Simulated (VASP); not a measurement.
# WS2 (Cc) in VASP: single point with PBEsol

Aim: the single point of WS2 with PBEsol.

Everything below comes from runs of VASP 6.6.1. Logs are shortened: lines on timing, memory, paths and dates and some standing lists are left out, and cuts for length are marked.

## 1. The cell of the first run

It takes space group Cc (No. 9, monoclinic). The conventional cell has a = 12.870 Å, b = 3.148 Å, c = 5.452 Å, α = 90.00°, β = 98.12°, γ = 90.00°. Within 3.3 Å of W (site symmetry 1) lie 6 S at 2.40 Å and 6 W at 3.08 to 3.23 Å. Within 3.3 Å of S (site symmetry 1) lie 3 W at 2.40 Å and 7 S at 3.08 to 3.22 Å. Within 3.3 Å of S (site symmetry 1) lie 3 W at 2.40 Å and 7 S at 3.08 to 3.22 Å.

## 2. Single point, PBEsol (atoms displaced along a vibrational mode)

INCAR reads:

```
SYSTEM = WS2
ALGO = Normal
EDIFF = 1E-7
ENCUT = 520
GGA = PS
ISIF = 2
ISMEAR = 0
LASPH = .TRUE.
LCHARG = .FALSE.
LREAL = .FALSE.
LWAVE = .FALSE.
NBANDS = 35
NELM = 80
PREC = Accurate
SIGMA = 0.05
```

KPOINTS reads:

```
k-points
0
G
  10 6 10
  0 0 0
```

POSCAR reads:

```
WS2
1.0
   -3.1476068045      0.0000000000      0.0000000000
    0.0000000000      5.4518149077      0.0000000000
    1.5738034023     -0.9086358179     -6.3704647422
W S
2 4
Direct
    0.5248348972      0.5003357568      0.0020145410
   -0.0228203562      0.0003357568      0.0020145410
    0.9003487250      0.6260184843      0.7561109058
    0.3557621808      0.1260184843      0.7561109058
    0.1464641714      0.7079957589      0.2479745532
    0.6015103818      0.2079957589      0.2479745532
```

Potentials or basis: VASP PAW PBE potentials, release 64 (W_sv, S).

The run is started by

```console
cat potpaw_PBE.64/W_sv/POTCAR potpaw_PBE.64/S/POTCAR > POTCAR
mpirun -np 1 vasp_std > vasp.out
```

OUTCAR:

```text
SYSTEM = WS2
   EDIFF = 1E-7
   ENCUT = 520
   GGA = PS
   ISIF = 2
   ISMEAR = 0
   LASPH = .TRUE.
   LREAL = .FALSE.
   NELM = 80
   PREC = Accurate

 ion  position               nearest neighbor table
   1  0.525  0.500  0.002-   3 2.40   5 2.40   5 2.40   3 2.40   4 2.40   6 2.40   2 3.08   2 3.08
                             2 3.23   2 3.23
   2  0.977  0.000  0.002-   4 2.40   6 2.40   6 2.40   4 2.40   3 2.40   5 2.40   1 3.08   1 3.08
                             1 3.23   1 3.23
   3  0.900  0.626  0.756-   1 2.40   1 2.40   2 2.40
   4  0.356  0.126  0.756-   2 2.40   2 2.40   1 2.40
   5  0.146  0.708  0.248-   1 2.40   1 2.40   2 2.40
   6  0.602  0.208  0.248-   2 2.40   2 2.40   1 2.40

  LATTYP: Found a base centered monoclinic cell.
 ALAT       =    12.8698780229
 B/A-ratio  =     0.2445716112
 C/A-ratio  =     0.4236104568
 COS(beta)  =    -0.1412034856

  Lattice vectors:

 A1 = (   1.5738034023,  -0.9086358179,  -6.3704647422)
 A2 = (  -1.5738034022,  -0.9086358179,  -6.3704647422)
 A3 = (   0.0000000000,   5.4518149077,   0.0000000000)

Analysis of symmetry for initial positions (statically):
=====================================================================
 Subroutine PRICEL returns:
 Original cell was already a primitive cell.

 Routine SETGRP: Setting up the symmetry group for a
 base centered monoclinic supercell.

 Subroutine GETGRP returns: Found  2 space group operations
 (whereof  1 operations were pure point group operations)
 out of a pool of  4 trial point group operations.

The static configuration has the point symmetry C_1 .
 The point group associated with its full space group is C_1h.

Analysis of symmetry for dynamics (positions and initial velocities):
=====================================================================
 Subroutine PRICEL returns:
 Original cell was already a primitive cell.

 Routine SETGRP: Setting up the symmetry group for a
 base centered monoclinic supercell.

 Subroutine GETGRP returns: Found  2 space group operations
 (whereof  1 operations were pure point group operations)
 out of a pool of  4 trial point group operations.

The dynamic configuration has the point symmetry C_1 .
 The point group associated with its full space group is C_1h.

 Subroutine INISYM returns: Found  2 space group operations
 (whereof  1 operations are pure point group operations),
 and found     1 'primitive' translations

----------------------------------------------------------------------------------------

                                     Primitive cell

  volume of cell :     109.3183

  direct lattice vectors                    reciprocal lattice vectors
    -3.147606805  0.000000000  0.000000000    -0.317701690  0.000000000 -0.078487209
     0.000000000  5.451814908  0.000000000     0.000000000  0.183425156 -0.026162403
     1.573803402 -0.908635818 -6.370464742     0.000000000  0.000000000 -0.156974419

  length of vectors
     3.147606805  5.451814908  6.624597892     0.327253122  0.185281567  0.156974419

  position of ions in fractional coordinates (direct lattice)
     0.524834897  0.500335757  0.002014541
     0.977179644  0.000335757  0.002014541
     0.900348725  0.626018484  0.756110906
     0.355762181  0.126018484  0.756110906
     0.146464171  0.707995759  0.247974553
     0.601510382  0.207995759  0.247974553

  ion indices of the primitive-cell ions
   primitive index   ion index
                 1           1
                 2           2
                 3           3
                 4           4
                 5           5
                 6           6

----------------------------------------------------------------------------------------

 KPOINTS: k-points

Automatic generation of k-mesh.
 Grid dimensions read from file:
 generate k-points for:   10    6   10

 Generating k-lattice:

  Cartesian coordinates                     Fractional coordinates (reciprocal lattice)
    -0.031770169  0.000000000 -0.007848721     0.100000000  0.000000000  0.000000000
     0.000000000  0.030570859 -0.004360401     0.000000000  0.166666667 -0.000000000
     0.000000000  0.000000000 -0.015697442     0.000000000  0.000000000  0.100000000

  Length of vectors
     0.032725312  0.030880261  0.015697442

  Shift w.r.t. Gamma in fractional coordinates (k-lattice)
     0.000000000  0.000000000  0.000000000

 Subroutine IBZKPT returns following result:
 ===========================================

 Found    172 irreducible k-points:

 Following reciprocal coordinates:
            Coordinates               Weight
  0.000000  0.000000  0.000000      1.000000
  0.100000  0.000000  0.000000      4.000000
  0.200000  0.000000  0.000000      4.000000
  0.300000  0.000000  0.000000      4.000000
  0.400000  0.000000 -0.000000      4.000000
  0.500000  0.000000  0.000000      2.000000
[... 16 lines left out ...]
 -0.400000  0.333333  0.000000      4.000000
 -0.300000  0.333333  0.000000      4.000000
 [... further k-points ...]
   k-points           NKPTS =    172   k-points in BZ     NKDIM =    172   number of bands    NBANDS=     35
   number of dos      NEDOS =    301   number of ions     NIONS =      6
   total plane-waves  NPLWV =  50400
   dimension x,y,z NGX =    24 NGY =   42 NGZ =   50
   dimension x,y,z NGXF=    48 NGYF=   84 NGZF=  100
   ions per type =               2   4
   NGX,Y,Z   is equivalent  to a cutoff of  12.68, 12.81, 12.55 a.u.
   NGXF,Y,Z  is equivalent  to a cutoff of  25.35, 25.61, 25.10 a.u.
 SYSTEM =  WS2
   PREC   = accura    normal or accurate (medium, high low for compatibility)
   ISTART =      0    job   : 0-new  1-cont  2-samecut
   ICHARG =      2    charge: 1-file 2-atom 10-const
   ISPIN  =      1    spin polarized calculation?
   LNONCOLLINEAR =      F non collinear calculations
   LSORBIT =      F    spin-orbit coupling
   LASPH  =      T    aspherical Exc in radial PAW
   ENCUT  =  520.0 eV  38.22 Ry    6.18 a.u.   5.85 10.14 12.32*2*pi/ulx,y,z
   NELM   =     80;   NELMIN=  2; NELMDL= -5     # of ELM steps
   EDIFF  = 0.1E-06   stopping-criterion for ELM
   LREAL  =      F    real-space projection
   EDIFFG = 0.1E-05   stopping-criterion for IOM
   NSW    =      0    number of steps for IOM
   IBRION =     -1    ionic relax: 0-MD 1-quasi-New 2-CG
   NFREE  =      0    steps in history (QN), initial steepest desc. (CG)
   ISIF   =      2    stress and relaxation
   ISYM   =      2    0-nonsym 1-usesym 2-fastsym
   POTIM  = 0.5000    time-step for ionic-motion
   TEBEG  =    0.0;   TEEND  =   0.0 temperature during run
   PSTRESS=    0.0 pullay stress
   NELECT =      52.0000    total number of electrons
   NUPDOWN=      -1.0000    fix difference up-down
   EMIN   =  10.00;   EMAX   =-10.00  energy-range for DOS
   EFERMI =   0.00;   METHOD = LEGACY
   ISMEAR =     0;   SIGMA  =   0.05  broadening in eV -4-tet -1-fermi 0-gaus
   EFERMI_NEDOS =   21; number of points for ismear=-14 and -15
   IALGO  =     38    algorithm
   IMIX   =      4    mixing-type and parameters
     AMIX     =   0.40;   BMIX     =  1.00
     AMIX_MAG =   1.60;   BMIX_MAG =  1.00
  volume/ion in A,a.u.               =      18.22       122.95
  Fermi-wavevector in a.u.,A,eV,Ry     =   1.277944  2.414963 22.220219  1.633140
  Thomas-Fermi vector in A             =   2.410515
   LORBIT       =      0    0 simple, 1 ext, 2 COOP (PROOUT), +10 PAW based schemes
   GGA     = PS    functional components
   LHFCALC =     F    Hartree Fock is set to
   AEXX    =    0.0000 exact exchange contribution
   IVDW    =     0    specifies the selected vdW correction
   LEPSILON=     F    determine dielectric tensor
   LRPA    =     F    only Hartree local field effects (RPA)
 non-spin polarized calculation
 Gauss-broadening in eV      SIGMA  =   0.05
  energy-cutoff  :      520.00
  volume of cell :      109.32
 maximum number of plane-waves:      2964
   NGX = 11   NGY = 21   NGZ = 25

 number of electron      52.0000000 magnetization

 Free energy of the ion-electron system (eV)
  ---------------------------------------------------
  ext. energy  EPLUGINS =         0.00000000
  ---------------------------------------------------
  free energy    TOTEN  =       -50.46357272 eV

  energy without entropy =      -50.46357272  energy(sigma->0) =      -50.46357272

 E-fermi :   7.1669     XC(G=0): -10.9086

 val. band max:        6.9251439732   @ k =   0.0000   0.0000   0.5000
 cond. band min:       8.0543532710   @ k =   0.2000   0.5000   0.0000
 fundamental gap:      1.1292092977
 Fermi energy:         7.1668999763

 k-point     1 :       0.0000    0.0000    0.0000
  band No.  band energies     occupation
      1     -67.5058      2.00000
      2     -67.4851      2.00000
      3     -31.9699      2.00000
      4     -31.7843      2.00000
      5     -31.7127      2.00000
      6     -31.6849      2.00000
[... 27 lines left out ...]
     34      11.0470      0.00000
     35      11.4751      0.00000

 k-point     2 :       0.1000    0.0000    0.0000
  band No.  band energies     occupation
      1     -67.5044      2.00000
      2     -67.4846      2.00000
      3     -31.9593      2.00000
      4     -31.7793      2.00000
      5     -31.7110      2.00000
      6     -31.7071      2.00000
[... 27 lines left out ...]
     34      11.0092      0.00000
     35      11.6762      0.00000

 k-point     3 :       0.2000    0.0000    0.0000
  band No.  band energies     occupation
      1     -67.5006      2.00000
      2     -67.4835      2.00000
      3     -31.9298      2.00000
      4     -31.7657      2.00000
      5     -31.7643      2.00000
      6     -31.7070      2.00000
[... 27 lines left out ...]
     34      11.5838      0.00000
     35      12.2657      0.00000
[... 723 lines left out ...]
 k-point    23 :      -0.4000    0.3333    0.0000
  band No.  band energies     occupation
      1     -67.4887      2.00000
      2     -67.4843      2.00000
      3     -31.9501      2.00000
      4     -31.9218      2.00000
      5     -31.7231      2.00000
      6     -31.7176      2.00000
[... 27 lines left out ...]
     34      11.1793      0.00000
     35      12.5407      0.00000

 k-point    24 :      -0.3000    0.3333    0.0000
  band No.  band energies     occupation
      1     -67.4923      2.00000
      2     -67.4857      2.00000
      3     -31.9117      2.00000
      4     -31.8538      2.00000
      5     -31.7364      2.00000
      6     -31.7256      2.00000
[... 27 lines left out ...]
     34      11.4065      0.00000
     35      13.3227      0.00000

 [... further k-points ...]

------------------------ aborting loop because EDIFF is reached ----------------------------------------

  FORCE on cell =-STRESS in cart. coord.  units (eV):
  Direction    XX          YY          ZZ          XY          YZ          ZX
  --------------------------------------------------------------------------------------
  -------------------------------------------------------------------------------------
  Total       -0.0136600      0.2898002     -0.0115070     -0.0000000      0.0004888      0.0000000
  in kB       -0.2002023      4.2473360     -0.1686482     -0.0000000      0.0071641      0.0000000
  external PRESSURE =       1.2928285 kB  Pullay stress =       0.0000000 kB

 VOLUME and BASIS-vectors are now :
 -----------------------------------------------------------------------------
  energy-cutoff  :      520.00
  volume of cell :      109.32
      direct lattice vectors                 reciprocal lattice vectors
    -3.147606805  0.000000000  0.000000000    -0.317701690  0.000000000 -0.078487209
     0.000000000  5.451814908  0.000000000     0.000000000  0.183425156 -0.026162403
     1.573803402 -0.908635818 -6.370464742     0.000000000  0.000000000 -0.156974419

 POSITION                                       TOTAL-FORCE (eV/Angst)
 -----------------------------------------------------------------------------------
     -1.64880      2.72591     -0.01283         0.850588     -0.013688     -0.000140
     -3.07261     -0.00000     -0.01283        -0.850588     -0.013688     -0.000140
     -1.64397      2.72591     -4.81678         0.139420      0.006670      0.004103
      0.07017      0.00000     -4.81678        -0.139420      0.006670      0.004103
     -0.07075      3.63454     -1.57971         0.140694      0.007017     -0.003963
     -1.50305      0.90864     -1.57971        -0.140694      0.007017     -0.003963
 -----------------------------------------------------------------------------------
    total drift:                                0.000011      0.000099      0.000379

  FREE ENERGIE OF THE ION-ELECTRON SYSTEM (eV)
  ---------------------------------------------------
  free  energy   TOTEN  =       -50.4635727204 eV

  energy  without entropy=      -50.4635727204  energy(sigma->0) =      -50.46357272
```

Wall time 12 min (1 thread of Intel Xeon 8481C, shared host); peak memory 0.58 GiB.

What came out:

| Property | Result |
| --- | --- |
| Free energy | -50.4636 eV |
| Pressure | 0.1 GPa |
| Largest force | 0.851 eV/Å |
| Band gap on the k mesh | 1.13 eV |

Forces on the atoms (eV/Å):
```
W    0.851 -0.014  0.000
W   -0.851 -0.014  0.000
S    0.139  0.007  0.004
S   -0.139  0.007  0.004
S    0.141  0.007 -0.004
S   -0.141  0.007 -0.004
```

Stress tensor (GPa, compression positive):
```
-0.02  0.00  0.00
 0.00  0.42  0.00
 0.00  0.00 -0.02
```

Caveat: the cell differs from its parent crystal (atoms displaced along a vibrational mode); the PAW data sets were made with another functional, which shifts forces and pressure a little; spin-orbit coupling is left out, which moves the levels of the heavy elements; this functional lacks dispersion, which binds layers or chains, so the pressure and a relaxed spacing across them are unreliable. A k mesh can miss the band edges.
